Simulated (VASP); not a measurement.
**KRu4O8: single point with PBEsol+U**

The system is KRu4O8, a slab with vacuum.

```
CELL_PARAMETERS angstrom
3.17326 0.00000 0.00000
1.58207 7.07506 0.00000
0.00000 0.00000 19.27498
ATOMIC_POSITIONS crystal
O 0.85389 0.37796 0.26238
O 0.31832 0.28961 0.15632
O 0.69316 0.64573 0.11036
O 0.18247 0.68178 0.23133
O 0.03218 0.97561 0.13581
O 0.64648 0.64804 0.34945
O 0.51601 0.03444 0.25037
O 0.83326 0.37116 0.02717
K 0.45566 0.98958 0.01300
Ru 0.86493 0.18182 0.19854
Ru 0.27432 0.47680 0.07213
Ru 0.55772 0.81995 0.18753
Ru 0.21703 0.52755 0.31258
```

| Item | Value |
| --- | --- |
| Program | VASP 6.6.1 |
| Task | single point |
| Functional | PBEsol |
| Potentials or basis | VASP PAW PBE potentials, release 64 (O, K_sv, Ru_pv) |
| Cutoff | 520 eV |
| k mesh | 5 × 2 × 1 |
| Occupations | fermi-dirac, width 0.1 eV |
| Spin | no spin polarisation |
| Hubbard terms | Ru d U = 3.0 eV |

* Largest force: 2.910 eV/Å

Forces on the atoms (eV/Å):
```
O   -0.951  0.405  1.849
O    0.418  1.555 -2.135
O   -0.494 -0.638 -0.655
O   -1.188  1.347 -0.580
O   -1.040 -1.493 -0.333
O    0.058 -1.274  0.249
O   -1.336  0.537 -0.877
O   -0.300 -0.126 -0.208
K    0.066  0.400  1.065
Ru   1.984  0.734  1.998
Ru   0.385 -0.551  1.795
Ru   1.935 -1.586 -0.153
Ru   0.466  0.689 -2.015
```

Levels at points of the mesh, in eV from the Fermi level:
```tsv
k point	band 52	band 53	band 54	band 55	band 56	band 57	band 58	band 59	band 60	band 61
(0.00, 0.00, 0.00)	-1.11	-0.83	-0.66	-0.40	-0.18	-0.05	0.13	0.33	0.53	0.74
(0.00, 0.50, 0.00)	-1.30	-0.80	-0.47	-0.30	-0.22	-0.02	0.14	0.37	0.70	0.76
```

Eigenvalues of the final occupation matrices:
```tsv
site	spin	trace	eigenvalues
site 10 d	1	2.96	0.40 0.45 0.58 0.68 0.85
site 10 d	2	2.96	0.40 0.45 0.58 0.68 0.85
site 11 d	1	2.97	0.36 0.39 0.64 0.74 0.83
site 11 d	2	2.97	0.36 0.39 0.64 0.74 0.83
site 12 d	1	2.95	0.35 0.41 0.55 0.77 0.87
site 12 d	2	2.95	0.35 0.41 0.55 0.77 0.87
site 13 d	1	2.97	0.38 0.41 0.64 0.74 0.79
site 13 d	2	2.97	0.38 0.41 0.64 0.74 0.79
```

It took 4.5 min on 1 thread of Intel(R) Xeon(R) 6975P-C (Granite Rapids) (shared host), peak memory 0.49 GiB.

Caveat: the k points lie up to 0.44 Å⁻¹ apart; the PAW data sets were made with another functional, which shifts forces and pressure a little; an odd number of electrons without spin polarisation forces a metal; a magnetic or distorted state may lie lower; U without spin polarisation on a metal has little footing.
